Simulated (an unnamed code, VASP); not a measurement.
## MgZnTe2 in VASP and in the unnamed code

File INCAR:

```
SYSTEM = MgZnTe2
ALGO = Normal
EDIFF = 1E-6
ENCUT = 600
GGA = PE
GGA_COMPAT = .False.
ISIF = 2
ISMEAR = 1
LASPH = .True.
LCHARG = .True.
LELF = .True.
LREAL = .False.
LVHAR = .True.
LWAVE = .False.
NBANDS = 21
NELM = 120
PREC = Accurate
SIGMA = 0.2
```

File KPOINTS:

```
k-points
0
Gamma
  4 4 4
  0 0 0
```

The input POSCAR:

```
MgZnTe2
1.0
    2.2188780576      1.2810698439      7.3048485520
   -2.2188780576      1.2810698439      7.3048485520
    0.0000000000     -2.5621396877      7.3048485520
Mg Zn Te
1 1 2
Direct
    0.9995231910     -0.0004768090     -0.0004768090
    0.4999328939      0.4999328939      0.4999328939
    0.3789576326      0.3789576326      0.3789576326
    0.8715862825      0.8715862825      0.8715862825
```

Input for the unnamed code:

```yaml
crystal:
  lattice:
    - [2.2188780576, 1.2810698439, 7.304848552]
    - [-2.2188780576, 1.2810698439, 7.304848552]
    - [0.0, -2.5621396877, 7.304848552]
  atoms:
    - { symbol: Mg, position: [0.999523191, -0.000476809, -0.000476809] }
    - { symbol: Zn, position: [0.4999328939, 0.4999328939, 0.4999328939] }
    - { symbol: Te, position: [0.3789576326, 0.3789576326, 0.3789576326] }
    - { symbol: Te, position: [0.8715862825, 0.8715862825, 0.8715862825] }
kpoints:
  mp_grid: { grid: [4, 4, 4] }
hamiltonian:
  xc: pbe
scf:
  occupations: { method: cold, width: 0.2 }
  n_extra_bands: 5
output:
  forces: true
  stress: true
  eigenvalues: true
```

Alike in both runs: task single point; functional PBE; k mesh 4 × 4 × 4; no spin polarisation.

|  | VASP | unnamed code |
| --- | --- | --- |
| version | VASP 6.6.1 | unnamed code |
| potentials or method | VASP PAW PBE potentials, release 64 (Mg, Zn, Te) | plane waves |
| plane-wave cutoff (eV) | 600 | 420 |
| occupations | methfessel-paxton of order 1, width 0.2 eV | cold, width 0.2 eV |
| valence electrons in the cell | 26 | 54 |

The unnamed code gave:

| Quantity | Value |
| --- | --- |
| gap on the k mesh at the Fermi level (eV) | 1.34 |
| pressure (GPa) | 1.2 |
| traceless stress, the component that is largest in VASP (GPa) | -0.21 |
| rms of the force components (eV/Å) | 0.020 |

Question: Which values does VASP return?

Answer: gap on the k mesh at the Fermi level (eV): 1.34; pressure (GPa): 1.2; traceless stress, the component that is largest in VASP (GPa): -0.21; rms of the force components (eV/Å): 0.024.

Atom by atom the forces differ by 0.004 eV/Å (rms over components). VASP's potentials hold 26 valence electrons a cell and the unnamed code's 54, so a difference there can come from the potentials and not from the codes.

Spin-orbit coupling is off throughout.

Run times:

|  | VASP | unnamed code |
| --- | --- | --- |
| wall time | not given | 2.7 s |
| run on | 1 core | 4 threads |
| processor | Intel Xeon 8259CL | Arm Neoverse N1 |
| launch command | `mpirun -np 1 vasp_std > vasp.out` | `dft run input.yaml --threads 4 --pin off --max-ram 3686MiB --backend cpu --events-out ev --progress --plain --runs-dir out` |

Each time is that of a single run on a shared host, so it is rough. A run may also have computed things that aren't shown. The unnamed code was a development build.
